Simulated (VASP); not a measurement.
# Al in VASP: single point with PBE

Aim: the single point of Al with PBE.

Everything below comes from runs of VASP 6.6.1. Logs are shortened: lines on timing, memory, paths and dates and some standing lists are left out, and cuts for length are marked.

## (1) The cell of the first run

The cell holds a sublattice, 2 atoms: a = 4.171 Å, b = 4.171 Å, c = 4.171 Å, α = 60.00°, β = 60.00°, γ = 60.00°.

## (2) Single point, PBE

File INCAR:

```
PREC     = Accurate       # precision mode
ENCUT    = 400            # plane-wave cutoff, eV
EDIFF    = 1E-6           # SCF threshold, eV
ISMEAR   = 0              # smearing method
SIGMA    = 0.1            # smearing width, eV
LREAL    = F              # projectors in reciprocal space
LASPH    = T              # aspherical terms in the spheres
NELM     = 120            # most SCF steps
ALGO     = Normal         # electronic algorithm
ISIF     = 2              # what is computed and relaxed
LWAVE    = F              # write WAVECAR
LCHARG   = F              # write CHGCAR
GGA      = PE             # functional
NBANDS   = 10             # bands
GGA_COMPAT= F
```

File KPOINTS:

```
regular mesh
0
Gamma
  10 10 10
```

File POSCAR:

```
Al
1.0
    0.0000000000      2.9495355677      2.9495355677
    2.9495355677      0.0000000000      2.9495355677
    2.9495355677      2.9495355677      0.0000000000
Al
2
Direct
    0.2500000000      0.2500000000      0.2500000000
    0.7500000000      0.7500000000      0.7500000000
```

Potentials or basis: VASP PAW PBE potentials, release 64 (Al).

Started as:

```sh
> cat potpaw_PBE.64/Al/POTCAR > POTCAR
> mpirun -np 1 vasp_std > vasp.out
```

OUTCAR:

```text
PREC = Accurate
   ENCUT = 400
   EDIFF = 1E-6
   ISMEAR = 0
   LREAL = F
   LASPH = T
   NELM = 120
   ISIF = 2
   GGA = PE

 ion  position               nearest neighbor table
   1  0.250  0.250  0.250-   2 2.95   2 2.95   2 2.95   2 2.95   2 2.95   2 2.95
   2  0.750  0.750  0.750-   1 2.95   1 2.95   1 2.95   1 2.95   1 2.95   1 2.95

  LATTYP: Found a face centered cubic cell.
 ALAT       =     5.8990711354

  Lattice vectors:

 A1 = (   0.0000000000,   2.9495355677,   2.9495355677)
 A2 = (   2.9495355677,   0.0000000000,   2.9495355677)
 A3 = (   2.9495355677,   2.9495355677,   0.0000000000)

Analysis of symmetry for initial positions (statically):
=====================================================================
 Subroutine PRICEL returns following result:

  LATTYP: Found a simple cubic cell.
 ALAT       =     2.9495355677

  Lattice vectors:

 A1 = (  -2.9495355677,   0.0000000000,   0.0000000000)
 A2 = (   0.0000000000,   0.0000000000,   2.9495355677)
 A3 = (   0.0000000000,   2.9495355677,   0.0000000000)

   2 primitive cells build up your supercell.

 Routine SETGRP: Setting up the symmetry group for a
 face centered cubic supercell.

 Subroutine GETGRP returns: Found 48 space group operations
 (whereof 48 operations were pure point group operations)
 out of a pool of 48 trial point group operations.

The static configuration has the point symmetry O_h .

Analysis of symmetry for dynamics (positions and initial velocities):
=====================================================================
 Subroutine PRICEL returns following result:

  LATTYP: Found a simple cubic cell.
 ALAT       =     2.9495355677

  Lattice vectors:

 A1 = (  -2.9495355677,   0.0000000000,   0.0000000000)
 A2 = (   0.0000000000,   0.0000000000,   2.9495355677)
 A3 = (   0.0000000000,   2.9495355677,   0.0000000000)

   2 primitive cells build up your supercell.

 Routine SETGRP: Setting up the symmetry group for a
 face centered cubic supercell.

 Subroutine GETGRP returns: Found 48 space group operations
 (whereof 48 operations were pure point group operations)
 out of a pool of 48 trial point group operations.

The dynamic configuration has the point symmetry O_h .

 Subroutine INISYM returns: Found 48 space group operations
 (whereof 48 operations are pure point group operations),
 and found     2 'primitive' translations

----------------------------------------------------------------------------------------

                                     Primitive cell

  volume of cell :      25.6603

  direct lattice vectors                    reciprocal lattice vectors
    -2.949535568  0.000000000  0.000000000    -0.339036427  0.000000000  0.000000000
     0.000000000  0.000000000  2.949535568     0.000000000  0.000000000  0.339036427
     0.000000000  2.949535568  0.000000000     0.000000000  0.339036427  0.000000000

  length of vectors
     2.949535568  2.949535568  2.949535568     0.339036427  0.339036427  0.339036427

  position of ions in fractional coordinates (direct lattice)
     0.500000000  0.500000000  0.500000000

  ion indices of the primitive-cell ions
   primitive index   ion index
                 1           1

----------------------------------------------------------------------------------------

 KPOINTS: regular mesh

Automatic generation of k-mesh.
 Grid dimensions read from file:
 generate k-points for:   10   10   10

 Generating k-lattice:

  Cartesian coordinates                     Fractional coordinates (reciprocal lattice)
    -0.016951821  0.016951821  0.016951821     0.100000000  0.000000000  0.000000000
     0.016951821 -0.016951821  0.016951821     0.000000000  0.100000000  0.000000000
     0.016951821  0.016951821 -0.016951821     0.000000000  0.000000000  0.100000000

  Length of vectors
     0.029361416  0.029361416  0.029361416

  Shift w.r.t. Gamma in fractional coordinates (k-lattice)
     0.000000000  0.000000000  0.000000000

 Subroutine IBZKPT returns following result:
 ===========================================

 Found     47 irreducible k-points:

 Following reciprocal coordinates:
            Coordinates               Weight
  0.000000  0.000000  0.000000      1.000000
  0.100000  0.000000  0.000000      8.000000
  0.200000  0.000000  0.000000      8.000000
  0.300000  0.000000  0.000000      8.000000
  0.400000  0.000000  0.000000      8.000000
  0.500000  0.000000  0.000000      4.000000
[... 16 lines left out ...]
  0.300000  0.300000  0.000000      6.000000
  0.400000  0.300000  0.000000     24.000000
 [... further k-points ...]
   k-points           NKPTS =     47   k-points in BZ     NKDIM =     47   number of bands    NBANDS=     10
   number of dos      NEDOS =    301   number of ions     NIONS =      2
   total plane-waves  NPLWV =  21952
   dimension x,y,z NGX =    28 NGY =   28 NGZ =   28
   dimension x,y,z NGXF=    56 NGYF=   56 NGZF=   56
   ions per type =               2
   NGX,Y,Z   is equivalent  to a cutoff of  11.16, 11.16, 11.16 a.u.
   NGXF,Y,Z  is equivalent  to a cutoff of  22.32, 22.32, 22.32 a.u.
 SYSTEM =  unknown system
   PREC   = accura    normal or accurate (medium, high low for compatibility)
   ISTART =      0    job   : 0-new  1-cont  2-samecut
   ICHARG =      2    charge: 1-file 2-atom 10-const
   ISPIN  =      1    spin polarized calculation?
   LNONCOLLINEAR =      F non collinear calculations
   LSORBIT =      F    spin-orbit coupling
   LASPH  =      T    aspherical Exc in radial PAW
   ENCUT  =  400.0 eV  29.40 Ry    5.42 a.u.   6.80  6.80  6.80*2*pi/ulx,y,z
   NELM   =    120;   NELMIN=  2; NELMDL= -5     # of ELM steps
   EDIFF  = 0.1E-05   stopping-criterion for ELM
   LREAL  =      F    real-space projection
   EDIFFG = 0.1E-04   stopping-criterion for IOM
   NSW    =      0    number of steps for IOM
   IBRION =     -1    ionic relax: 0-MD 1-quasi-New 2-CG
   NFREE  =      0    steps in history (QN), initial steepest desc. (CG)
   ISIF   =      2    stress and relaxation
   ISYM   =      2    0-nonsym 1-usesym 2-fastsym
   POTIM  = 0.5000    time-step for ionic-motion
   TEBEG  =    0.0;   TEEND  =   0.0 temperature during run
   PSTRESS=    0.0 pullay stress
   NELECT =       6.0000    total number of electrons
   NUPDOWN=      -1.0000    fix difference up-down
   EMIN   =  10.00;   EMAX   =-10.00  energy-range for DOS
   EFERMI =   0.00;   METHOD = LEGACY
   ISMEAR =     0;   SIGMA  =   0.10  broadening in eV -4-tet -1-fermi 0-gaus
   EFERMI_NEDOS =   21; number of points for ismear=-14 and -15
   IALGO  =     38    algorithm
   IMIX   =      4    mixing-type and parameters
     AMIX     =   0.40;   BMIX     =  1.00
     AMIX_MAG =   1.60;   BMIX_MAG =  1.00
  volume/ion in A,a.u.               =      25.66       173.16
  Fermi-wavevector in a.u.,A,eV,Ry     =   0.800501  1.512727  8.718628  0.640801
  Thomas-Fermi vector in A             =   1.907808
   LORBIT       =      0    0 simple, 1 ext, 2 COOP (PROOUT), +10 PAW based schemes
   GGA     = PE    functional components
   LHFCALC =     F    Hartree Fock is set to
   AEXX    =    0.0000 exact exchange contribution
   IVDW    =     0    specifies the selected vdW correction
   LEPSILON=     F    determine dielectric tensor
   LRPA    =     F    only Hartree local field effects (RPA)
 non-spin polarized calculation
 Gauss-broadening in eV      SIGMA  =   0.10
  energy-cutoff  :      400.00
  volume of cell :       51.32
 maximum number of plane-waves:       951
   NGX = 13   NGY = 13   NGZ = 13

 number of electron       6.0000000 magnetization

 Free energy of the ion-electron system (eV)
  ---------------------------------------------------
  ext. energy  EPLUGINS =         0.00000000
  ---------------------------------------------------
  free energy    TOTEN  =        -6.40279259 eV

  energy without entropy =       -6.39543869  energy(sigma->0) =       -6.39911564

 E-fermi :   3.7428     XC(G=0):  -8.6062

 val. band max:        3.7167699320   @ k =   0.3000   0.3000   0.0000
 cond. band min:       3.7617799721   @ k =   0.4000   0.3000   0.0000
 fundamental gap:      0.0450100401
 Fermi energy:         3.7428456717

 k-point     1 :       0.0000    0.0000    0.0000
  band No.  band energies     occupation
      1      -4.5081      2.00000
      2       5.9871      0.00000
      3       5.9871      0.00000
      4       5.9871      0.00000
      5       7.6476      0.00000
      6       9.2252      0.00000
      7       9.2252      0.00000
      8       9.2252      0.00000
      9      11.1895      0.00000
     10      11.1935      0.00000

 k-point     2 :       0.1000    0.0000    0.0000
  band No.  band energies     occupation
      1      -4.3836      2.00000
      2       4.8356      0.00000
      3       5.9132      0.00000
      4       5.9132      0.00000
      5       8.1068      0.00000
      6       9.5389      0.00000
      7       9.5389      0.00000
      8       9.6447      0.00000
      9       9.7612      0.00000
     10       9.7612      0.00000

 k-point     3 :       0.2000    0.0000    0.0000
  band No.  band energies     occupation
      1      -4.0111      2.00000
      2       3.0921      2.00000
      3       5.7874      0.00000
      4       5.7874      0.00000
      5       8.0590      0.00000
      6       8.5340      0.00000
      7       8.5340      0.00000
      8      10.1648      0.00000
      9      10.3835      0.00000
     10      10.3835      0.00000
[... 248 lines left out ...]
 k-point    23 :       0.3000    0.3000    0.0000
  band No.  band energies     occupation
      1      -3.0380      2.00000
      2       3.3201      2.00000
      3       3.7168      1.28770
      4       3.9366      0.00615
      5       3.9366      0.00615
      6       7.0246      0.00000
      7      12.3358      0.00000
      8      12.4697      0.00000
      9      12.4697      0.00000
     10      12.7186      0.00000

 k-point    24 :       0.4000    0.3000    0.0000
  band No.  band energies     occupation
      1      -2.4433      2.00000
      2       2.1485      2.00000
      3       2.7456      2.00000
      4       3.7618      0.78888
      5       4.2861      0.00000
      6       7.2576      0.00000
      7      11.3183      0.00000
      8      12.4285      0.00000
      9      13.3304      0.00000
     10      14.3622      0.00000

 [... further k-points ...]

------------------------ aborting loop because EDIFF is reached ----------------------------------------

  FORCE on cell =-STRESS in cart. coord.  units (eV):
  Direction    XX          YY          ZZ          XY          YZ          ZX
  --------------------------------------------------------------------------------------
  -------------------------------------------------------------------------------------
  Total       -2.5736132     -2.5736132     -2.5736132     -0.0000000      0.0000000      0.0000000
  in kB      -80.3457585    -80.3457585    -80.3457585     -0.0000000      0.0000000      0.0000000
  external PRESSURE =     -80.3457585 kB  Pullay stress =       0.0000000 kB

 VOLUME and BASIS-vectors are now :
 -----------------------------------------------------------------------------
  energy-cutoff  :      400.00
  volume of cell :       51.32
      direct lattice vectors                 reciprocal lattice vectors
     0.000000000  2.949535568  2.949535568    -0.169518213  0.169518213  0.169518213
     2.949535568  0.000000000  2.949535568     0.169518213 -0.169518213  0.169518213
     2.949535568  2.949535568  0.000000000     0.169518213  0.169518213 -0.169518213

 POSITION                                       TOTAL-FORCE (eV/Angst)
 -----------------------------------------------------------------------------------
      1.47477      1.47477      1.47477        -0.000000      0.000000     -0.000000
      4.42430      4.42430      4.42430         0.000000     -0.000000      0.000000
 -----------------------------------------------------------------------------------
    total drift:                               -0.000000     -0.000000     -0.000000

  FREE ENERGIE OF THE ION-ELECTRON SYSTEM (eV)
  ---------------------------------------------------
  free  energy   TOTEN  =        -6.4027925911 eV

  energy  without entropy=       -6.3954386887  energy(sigma->0) =       -6.39911564
```

Wall time 7.8 s (1 thread of AMD EPYC 9R45 (Zen 5), shared host); peak memory 0.12 GiB.

Results:

- Free energy: -6.4028 eV
- Pressure: -8.0 GPa
- Band gap on the k mesh: zero (bands 3 and 4 overlap by 4.32 eV)

Levels at points of the mesh, in eV from the Fermi level:
```tsv
k point	band 1	band 2	band 3	band 4	band 5	band 6	band 7	band 8
(0.00, 0.00, 0.00)	-8.25	2.24	2.24	2.24	3.90	5.48	5.48	5.48
(0.50, 0.00, 0.00)	-5.18	-5.18	2.47	2.47	2.47	2.47	4.52	4.52
(0.50, 0.50, 0.00)	-4.85	-3.19	-1.08	-0.39	-0.39	2.65	9.56	10.10
```
